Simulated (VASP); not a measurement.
Here is a VASP 6.6.1 calculation.

INCAR

```
SYSTEM = Si
  PREC = Accurate
  ENCUT = 500
  EDIFF = 1E-6
  ISMEAR = 0
  SIGMA = 0.01
  LREAL = .FALSE.
  LASPH = .TRUE.
  NELM = 120
  ALGO = Normal
  ISIF = 2
  LWAVE = .FALSE.
  LCHARG = .TRUE.
  GGA = CA
  LELF = .TRUE.
  LVHAR = .TRUE.
  NBANDS = 16
  GGA_COMPAT = .FALSE.
```

KPOINTS

```
regular mesh
0
G
  10 6 10
  0 0 0
```

Contents of POSCAR:

```
Si
1.0
    3.9554811151      0.0000000000      0.0000000000
    0.0000000000      5.5938950236      0.0000000000
    0.0000000000      0.0000000000      3.7592393275
Si
4
Direct
    0.0000000000      0.0027907416      0.0000000000
    0.5000000000      0.2472092584      0.0000000000
    0.5000000000      0.5027907416      0.5000000000
    0.0000000000      0.7472092584      0.5000000000
```

Potentials or basis: VASP PAW LDA potentials, release 64 (Si).

The run is started by

```console
$ cat potpaw_LDA.64/Si/POTCAR > POTCAR
$ mpirun -np 1 vasp_std > vasp.out
```

Task: Estimate the band gap on the k mesh.

Result: 0.16 eV.

Task: Estimate the pressure.

Result: -4.6 GPa.

Stress tensor (GPa, compression positive):
```
-7.43  0.00  0.00
 0.00 -6.37  0.00
 0.00  0.00  0.07
```

Caveat: the stress differs along the axes, from -7 to 0 GPa. A k mesh can miss the band edges.

Cost: the LDA single point behind this (4 atoms in its input) took 2.5 min of wall time on one MPI rank of Intel Xeon 8481C. The host was shared, so the time is rough.
